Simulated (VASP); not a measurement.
# Ca (Im-3m) in VASP: a series of runs

Ca is run at these levels: PBE; tasks: electric field gradients.

Program: VASP 6.6.1. These are calculated values, not measurements. Logs are shortened: lines on timing, memory, paths and dates and some standing lists are left out, and cuts for length are marked.

## Step 1: The cell of the first run

The structure is cubic, space group Im-3m (No. 229). Conventional cell: a = 4.292 Å, b = 4.292 Å, c = 4.292 Å, α = 90.00°, β = 90.00°, γ = 90.00°. Within 4.9 Å of Ca (site symmetry m-3m) lie 14 Ca at 3.72 to 4.29 Å.

This isn't the form of Ca at room conditions, which is fcc.

## Step 2: Electric field gradients, PBE (39.54 Å³/atom)

Contents of INCAR:

```
PREC     = Accurate       # precision mode
ENCUT    = 520            # plane-wave cutoff, eV
EDIFF    = 1E-8           # SCF threshold, eV
ISMEAR   = -1             # smearing method
SIGMA    = 0.08           # smearing width, eV
LREAL    = False          # projectors in reciprocal space
LASPH    = True           # aspherical terms in the spheres
NELM     = 80             # most SCF steps
ALGO     = Normal         # electronic algorithm
ISIF     = 2              # what is computed and relaxed
LWAVE    = False          # write WAVECAR
LCHARG   = False          # write CHGCAR
GGA      = PE             # functional
LEFG     = True         
NBANDS   = 11             # bands
```

Contents of KPOINTS:

```
regular mesh
0
Gamma
  13 13 13
```

Contents of POSCAR:

```
Ca
1.0
   -2.1460735952      2.1460735952      2.1460735952
    2.1460735952     -2.1460735952      2.1460735952
    2.1460735952      2.1460735952     -2.1460735952
Ca
1
Direct
    0.0000000000      0.0000000000      0.0000000000
```

Potentials or basis: VASP PAW PBE potentials, release 64 (Ca_sv).

Command:

```
$ cat potpaw_PBE.64/Ca_sv/POTCAR > POTCAR
$ mpirun -np 1 vasp_std > vasp.out
```

OUTCAR:

```text
PREC = Accurate
   ENCUT = 520
   EDIFF = 1E-8
   ISMEAR = -1
   LREAL = False
   LASPH = True
   NELM = 80
   ISIF = 2
   GGA = PE

 ion  position               nearest neighbor table
   1  0.000  0.000  0.000-

  LATTYP: Found a body centered cubic cell.
 ALAT       =     4.2921471904

  Lattice vectors:

 A1 = (  -2.1460735952,   2.1460735952,   2.1460735952)
 A2 = (   2.1460735952,  -2.1460735952,   2.1460735952)
 A3 = (   2.1460735952,   2.1460735952,  -2.1460735952)

Analysis of symmetry for initial positions (statically):
=====================================================================
 Subroutine PRICEL returns:
 Original cell was already a primitive cell.

 Routine SETGRP: Setting up the symmetry group for a
 body centered cubic supercell.

 Subroutine GETGRP returns: Found 48 space group operations
 (whereof 48 operations were pure point group operations)
 out of a pool of 48 trial point group operations.

The static configuration has the point symmetry O_h .

Analysis of symmetry for dynamics (positions and initial velocities):
=====================================================================
 Subroutine PRICEL returns:
 Original cell was already a primitive cell.

 Routine SETGRP: Setting up the symmetry group for a
 body centered cubic supercell.

 Subroutine GETGRP returns: Found 48 space group operations
 (whereof 48 operations were pure point group operations)
 out of a pool of 48 trial point group operations.

The dynamic configuration has the point symmetry O_h .

 Subroutine INISYM returns: Found 48 space group operations
 (whereof 48 operations are pure point group operations),
 and found     1 'primitive' translations

----------------------------------------------------------------------------------------

                                     Primitive cell

  volume of cell :      39.5361

  direct lattice vectors                    reciprocal lattice vectors
    -2.146073595  2.146073595  2.146073595     0.000000000  0.232983622  0.232983622
     2.146073595 -2.146073595  2.146073595     0.232983622  0.000000000  0.232983622
     2.146073595  2.146073595 -2.146073595     0.232983622  0.232983622  0.000000000

  length of vectors
     3.717108504  3.717108504  3.717108504     0.329488599  0.329488599  0.329488599
[... 124 lines left out ...]
  free energy    TOTEN  =        -1.92015037 eV

  energy without entropy =       -1.88945915  energy(sigma->0) =       -1.90480476

 E-fermi :   2.2727     XC(G=0):  -7.9375

 val. band max:        2.2670749832   @ k =  -0.4615  -0.4615   0.3077
 cond. band min:       2.2752823358   @ k =  -0.4615  -0.4615   0.1538
 fundamental gap:      0.0082073526
 Fermi energy:         2.2726785380

 k-point     1 :       0.0000    0.0000    0.0000
  band No.  band energies     occupation
      1     -39.6229      2.00000
      2     -20.5291      2.00000
      3     -20.5291      2.00000
      4     -20.5291      2.00000
      5      -1.9105      2.00000
      6       4.6688      0.00000
      7       4.6688      0.00000
      8       4.6688      0.00000
      9       5.7944      0.00000
     10       5.7944      0.00000
     11      12.8102      0.00000
[... 309 lines left out ...]
 k-point    24 :       0.2308    0.0769    0.0769
  band No.  band energies     occupation
      1     -39.6083      2.00000
      2     -20.6551      2.00000
      3     -20.5678      2.00000
      4     -20.5379      2.00000
      5      -0.0557      2.00000
      6       3.4155      0.00000
      7       3.7291      0.00000
      8       5.7406      0.00000
      9       5.9491      0.00000
     10       6.1665      0.00000
     11       9.5817      0.00000

 [... further k-points ...]

------------------------ aborting loop because EDIFF is reached ----------------------------------------

  FORCE on cell =-STRESS in cart. coord.  units (eV):
  Direction    XX          YY          ZZ          XY          YZ          ZX
  --------------------------------------------------------------------------------------
  -------------------------------------------------------------------------------------
  Total        0.2948956      0.2948956      0.2948956      0.0000000     -0.0000000      0.0000000
  in kB       11.9504707     11.9504707     11.9504707      0.0000000     -0.0000000      0.0000000
  external PRESSURE =      11.9504707 kB  Pullay stress =       0.0000000 kB

 VOLUME and BASIS-vectors are now :
 -----------------------------------------------------------------------------
  energy-cutoff  :      520.00
  volume of cell :       39.54
      direct lattice vectors                 reciprocal lattice vectors
    -2.146073595  2.146073595  2.146073595     0.000000000  0.232983622  0.232983622
     2.146073595 -2.146073595  2.146073595     0.232983622  0.000000000  0.232983622
     2.146073595  2.146073595 -2.146073595     0.232983622  0.232983622  0.000000000

 POSITION                                       TOTAL-FORCE (eV/Angst)
 -----------------------------------------------------------------------------------
      0.00000      0.00000      0.00000        -0.000000      0.000000     -0.000000
 -----------------------------------------------------------------------------------
    total drift:                               -0.000000     -0.000000     -0.000000

  FREE ENERGIE OF THE ION-ELECTRON SYSTEM (eV)
  ---------------------------------------------------
  free  energy   TOTEN  =        -1.9201503733 eV

  energy  without entropy=       -1.8894591495  energy(sigma->0) =       -1.90480476

 Electric field gradients (V/A^2)
---------------------------------------------------------------------
 ion       V_xx      V_yy      V_zz      V_xy      V_xz      V_yz
---------------------------------------------------------------------
   1       0.000    -0.000    -0.000    -0.000    -0.000    -0.000
---------------------------------------------------------------------

 Electric field gradients after diagonalization (V/A^2)
 (convention: |V_zz| > |V_xx| > |V_yy|)
----------------------------------------------------------------------
 ion       V_xx      V_yy      V_zz     asymmetry (V_yy - V_xx)/ V_zz
----------------------------------------------------------------------
   1       0.000     0.000    -0.000       0.000
----------------------------------------------------------------------

           NMR quadrupolar parameters

 Cq : quadrupolar parameter    Cq=e*Q*V_zz/h
 eta: asymmetry parameters     (V_yy - V_xx)/ V_zz
 Q  : nuclear electric quadrupole moment in mb (millibarn)
----------------------------------------------------------------------
 ion       Cq(MHz)       eta       Q (mb)
----------------------------------------------------------------------
   1      -0.000       0.000       1.000
----------------------------------------------------------------------
```

OSZICAR:

```text
N       E                     dE             d eps       ncg     rms          rms(c)
DAV:   1     0.679364560736E+02    0.67936E+02   -0.50239E+03  1848   0.828E+02
DAV:   2    -0.300380036658E+00   -0.68237E+02   -0.67528E+02  2016   0.211E+02
DAV:   3    -0.185118917570E+01   -0.15508E+01   -0.15314E+01  2655   0.317E+01
DAV:   4    -0.193239178133E+01   -0.81203E-01   -0.80830E-01  2485   0.561E+00
DAV:   5    -0.193373409740E+01   -0.13423E-02   -0.13419E-02  2506   0.627E-01    0.215E+00
DAV:   6    -0.192297362224E+01    0.10760E-01   -0.12803E-02  2265   0.121E+00    0.132E+00
DAV:   7    -0.192058596147E+01    0.23877E-02   -0.18427E-02  2216   0.153E+00    0.102E-01
DAV:   8    -0.192012867111E+01    0.45729E-03   -0.20037E-03  2180   0.444E-01    0.199E-02
DAV:   9    -0.192014852330E+01   -0.19852E-04   -0.81914E-05  2368   0.789E-02    0.701E-03
DAV:  10    -0.192015104150E+01   -0.25182E-05   -0.76025E-06  2747   0.208E-02    0.767E-04
DAV:  11    -0.192015027666E+01    0.76484E-06   -0.30283E-07  3099   0.457E-03    0.346E-04
DAV:  12    -0.192015037479E+01   -0.98130E-07   -0.19585E-08  2014   0.147E-03    0.156E-04
DAV:  13    -0.192015035056E+01    0.24232E-07   -0.27575E-09  1317   0.494E-04    0.270E-04
DAV:  14    -0.192015037176E+01   -0.21196E-07   -0.85379E-10  1149   0.302E-04    0.321E-05
DAV:  15    -0.192015037334E+01   -0.15808E-08   -0.96070E-11  1071   0.958E-05
   1 F= -.19201504E+01 E0= -.19048048E+01  d E =-.306912E-01
```

stdout:

```text
POSCAR found type information on POSCAR Ca
 POSCAR found :  1 types and       1 ions
 scaLAPACK will be used
 LDA part: xc-table for (Slater+PW92), standard interpolation
 POSCAR, INCAR and KPOINTS ok, starting setup
 FFT: planning ... GRIDC
 FFT: planning ... GRID_SOFT
 FFT: planning ... GRID
 WAVECAR not read
 entering main loop
ion   1
```

Run time: 62 s. Hardware: 1 thread of Intel Xeon 8259CL, shared host; peak memory 0.18 GiB.

Results:

| Item | Value |
| --- | --- |
| Free energy | -1.9202 eV |
| Pressure | 1.2 GPa |
| Band gap on the k mesh | zero (bands 5 and 6 overlap by 0.22 eV) |
| Largest electric field gradient by atom | under 0.05 V/Å² on every atom |

Levels at points of the mesh, in eV from the Fermi level:
```csv
k point,band 2,band 3,band 4,band 5,band 6,band 7,band 8,band 9
"(0.00, 0.00, 0.00)",-22.80,-22.80,-22.80,-4.18,2.40,2.40,2.40,3.52
```

(Part 1 of 2 ends here.)
